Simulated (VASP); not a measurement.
Here is a VASP 6.6.1 calculation.

POSCAR

```
Al3Ru2
1.0
   -1.5389008750      1.5389008750      7.1431020300
    1.5389008750     -1.5389008750      7.1431020300
    1.5389008750      1.5389008750     -7.1431020300
Al Ru
3 2
Direct
    0.0000000000      0.0000000000      0.0000000000
    0.8061846200      0.8061846200      0.0000000000
    0.1938153800      0.1938153800      0.0000000000
    0.6058685700      0.6058685700      0.0000000000
    0.3941314300      0.3941314300      0.0000000000
```

File INCAR.step1:

```
  PREC = Accurate
  ENCUT = 520
  ISMEAR = 0
  SIGMA = 0.1
  LREAL = False
  LASPH = True
  NELM = 80
  NBANDS = 26
  GGA = PE
  ALGO = Normal
  EDIFF = 1E-4
  LWAVE = True
  LCHARG = False
```

Contents of INCAR.step2:

```
  PREC = Accurate
  ENCUT = 520
  EDIFF = 1E-6
  ISMEAR = 0
  SIGMA = 0.1
  LREAL = False
  LASPH = True
  NELM = 80
  ALGO = Normal
  ISIF = 2
  LWAVE = False
  LCHARG = False
  METAGGA = R2SCAN
  LMIXTAU = True
  NBANDS = 26
  ISTART = 1
```

KPOINTS

```
Automatic mesh
0
Gamma
  12 12 12
```

Potentials or basis: VASP PAW PBE potentials, release 64 (Al, Ru_pv).

The run is started by

```console
$ cat potpaw_PBE.64/Al/POTCAR potpaw_PBE.64/Ru_pv/POTCAR > POTCAR
$ cp INCAR.step1 INCAR
$ mpirun -np 1 vasp_std > vasp.out
$ cp INCAR.step2 INCAR
$ mpirun -np 1 vasp_std > vasp.out
```

Q: What does it give for the pressure?

A: -0.2 GPa.

Q: Predict the largest force.

A: 0.078 eV/Å.

Q: What does it give for the band gap on the k mesh?

A: Zero (an odd number of electrons rules out a gap without spin polarisation).

Stress tensor (GPa, compression positive):
```
-0.28  0.00  0.00
 0.00 -0.28  0.00
 0.00  0.00  0.01
```

Caveat: the PAW data sets were made with another functional, which shifts forces and pressure a little.

Cost: the r2SCAN single point behind this (5 atoms in its input) needed 54 min (wall time) on one MPI rank of Intel Xeon Platinum 8488C (Sapphire Rapids). The host was shared, so the time is rough.
